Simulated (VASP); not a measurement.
Set up this calculation in VASP 6.6.1, as the native input.

```
Task                   : relaxation of cell and atoms
Functional             : PBEsol
Potentials or basis    : VASP PAW PBE potentials, release 64 (Y_sv)
Cutoff                 : 500 eV
k mesh                 : 6 × 6 × 6
Occupations            : gaussian, width 0.1 eV
Spin                   : no spin polarisation
Dipole correction      : no
Further INCAR settings : ALGO = Normal; EDIFF = 1e-07; IBRION = 2; EDIFFG = -0.04; NSW = 90; ISIF = 3
```

The structure of Y lies in POSCAR:

```
Y
1.0
   -1.7904574785      1.7904574785      2.7239198591
    1.7904574785     -1.7904574785      2.7239198591
    1.7904574785      1.7904574785     -2.7239198591
Y
1
Direct
    0.0000000000      0.0000000000      0.0000000000
```

These files were run (other wordings do the same):

INCAR

```
SYSTEM = Y
PREC     = Accurate       ! precision mode
ENCUT    = 500            ! plane-wave cutoff, eV
EDIFF    = 1E-7           ! SCF threshold, eV
ISMEAR   = 0              ! smearing method
SIGMA    = 0.1            ! smearing width, eV
LREAL    = .FALSE.        ! projectors in reciprocal space
LASPH    = .TRUE.         ! aspherical terms in the spheres
NELM     = 120            ! most SCF steps
ALGO     = Normal         ! electronic algorithm
ISIF     = 3              ! what is computed and relaxed
LWAVE    = .FALSE.        ! write WAVECAR
LCHARG   = .FALSE.        ! write CHGCAR
GGA      = PS             ! functional
IBRION   = 2              ! ionic algorithm
NSW      = 90             ! ionic steps
EDIFFG   = -0.04          ! ionic threshold
GGA_COMPAT= .FALSE.      
NELMIN   = 4
```

KPOINTS

```
regular mesh
0
G
  6 6 6
  0 0 0
```

Potentials or basis: VASP PAW PBE potentials, release 64 (Y_sv).

Run with:

```sh
$ cat potpaw_PBE.64/Y_sv/POTCAR > POTCAR
$ mpirun -np 1 vasp_std > vasp.out
```

Results of the run:

The relaxed volume is 30.63 Å³/atom and the relaxed cell is a = 3.514 Å, b = 3.514 Å, c = 3.514 Å, α = 120.13°, β = 120.13°, γ = 89.78°. The space group after relaxing (to 0.1 Å) is Fm-3m (No. 225) and the energy gained by relaxing is 72.8 meV/atom. The ionic steps are 5 and the pressure after relaxing is 0.0 GPa. The band gap on the k mesh is zero (an odd number of electrons rules out a gap without spin polarisation).

Caveat: the PAW data sets were made with another functional, which shifts forces and pressure a little.

It took 65 s on 1 thread of Intel Xeon 8481C, on a shared host, peak memory 0.18 GiB.
